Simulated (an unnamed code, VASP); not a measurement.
GaN: VASP beside the unnamed code

Contents of INCAR:

```
ALGO = Normal ; EDIFF = 1E-6
ENCUT = 520 ; GGA = PE
ISIF = 2 ; ISMEAR = 0
LASPH = T ; LCHARG = F
LREAL = F ; LWAVE = F
NBANDS = 16 ; NELM = 80
PREC = Accurate ; SIGMA = 0.05
```

Contents of KPOINTS:

```
k-points
0
Gamma
  12 12 12
```

Contents of POSCAR:

```
GaN
1.0
    0.1171426800      2.3135679298      2.3135679298
    2.3135679298      0.1171426800      2.3135679298
    2.3135679298      2.3135679298      0.1171426800
Ga N
1 1
Direct
    0.0000000000      0.0000000000      0.0000000000
    0.7500000000      0.7500000000      0.7500000000
```

Input for the unnamed code:

```yaml
crystal:
  lattice:
    - [0.11714268, 2.3135679298, 2.3135679298]
    - [2.3135679298, 0.11714268, 2.3135679298]
    - [2.3135679298, 2.3135679298, 0.11714268]
  atoms:
    - { symbol: Ga, position: [0.0, 0.0, 0.0] }
    - { symbol: "N", position: [0.75, 0.75, 0.75] }
basis:
  ecutwfc: 420
kpoints:
  mp_grid: { grid: [12, 12, 12] }
hamiltonian:
  xc: pbe
scf:
  occupations: { method: gaussian, width: 0.05 }
output:
  forces: true
  stress: true
  eigenvalues: true
```

Alike in both runs: task single point; functional PBE; k mesh 12 × 12 × 12; occupations gaussian, width 0.05 eV; no spin polarisation.

|  | VASP | unnamed code |
| --- | --- | --- |
| version | VASP 6.6.1 | unnamed code |
| potentials or method | VASP PAW PBE potentials, release 64 (Ga_d, N), cutoff 520 eV | scalar-relativistic, plane waves, PAW |
| valence electrons in the cell | 18 | 18 |

The unnamed code gave:

```
gap on the k mesh at the Fermi level (eV)                     : 1.44
least direct gap on the mesh (eV)                             : 1.44
pressure (GPa)                                                : 6.6
traceless stress, the component that is largest in VASP (GPa) : -9.19
rms of the force components (eV/Å)                            : 0.308
```

Problem. Estimate VASP's values.

Solution. gap on the k mesh at the Fermi level (eV): 1.45; least direct gap on the mesh (eV): 1.45; pressure (GPa): 6.6; traceless stress, the component that is largest in VASP (GPa): -9.19; rms of the force components (eV/Å): 0.301.

Atom by atom the forces differ by 0.007 eV/Å (rms over components). The functional is the same, so the differences come from potentials, cutoffs and numerics.

Time and hardware:

|  | VASP | unnamed code |
| --- | --- | --- |
| wall time | not given | 5.3 s |
| run on | 1 core | 1 thread |
| processor | Intel Xeon 6975P-C (Granite Rapids) | Arm Neoverse V1 |
| launch command | `mpirun -np 1 vasp_std > vasp.out` | `dft run input.yaml --threads 1 --pin off --max-ram 2560MiB --backend cpu --events-out ev --progress --plain --runs-dir out` |

Each time is that of a single run on a host shared with other jobs, which can slow it. A time includes anything else that the run computed. The unnamed code was a development build. These times show the scale of the cost.
